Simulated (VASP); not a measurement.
Input of a VASP 6.6.1 run:

Contents of INCAR:

```
  PREC = Accurate
  ENCUT = 600
  EDIFF = 1E-6
  ISMEAR = 0
  SIGMA = 0.15
  LREAL = False
  LASPH = True
  NELM = 120
  ALGO = Normal
  ISIF = 2
  LWAVE = False
  LCHARG = False
  GGA = PE
  NBANDS = 25
  GGA_COMPAT = False
```

Contents of KPOINTS:

```
regular mesh
0
Gamma
  5 5 3
```

Contents of POSCAR:

```
Zn2BF
1.0
    3.7094293442      0.0000000000      0.0000000000
   -1.8547146721      3.2124600456      0.0000000000
    0.0000000000      0.0000000000      4.9169403111
Zn B F
2 1 1
Direct
    0.0000000000      0.0000000000      0.4609669134
    0.3333333333      0.6666666667      0.1899597091
    0.6666666667      0.3333333333      0.3191714259
    0.0000000000      0.0000000000      0.8567657716
```

Potentials or basis: VASP PAW PBE potentials, release 64 (Zn, B, F).

Run with:

```console
$ cat potpaw_PBE.64/Zn/POTCAR potpaw_PBE.64/B/POTCAR potpaw_PBE.64/F/POTCAR > POTCAR
$ mpirun -np 1 vasp_std > vasp.out
```

Task: What does it give for the band gap on the k mesh?

Result: Zero (bands 17 and 18 overlap by 1.66 eV).

Task: Estimate the pressure.

Result: 0.4 GPa.

Task: Estimate the largest force.

Result: 0.086 eV/Å.

Forces on the atoms (eV/Å):
```
Zn   0.000  0.000 -0.017
Zn   0.000  0.000 -0.086
B    0.000  0.000  0.036
F    0.000  0.000  0.067
```

Caveat: the k points lie up to 0.43 Å⁻¹ apart, too coarse for converged energies and pressures of a metal.

The PBE single point behind this (4 atoms in its input) took 14 s of wall time on one MPI rank of AMD EPYC 9R45 (Zen 5). The host was shared with other jobs.
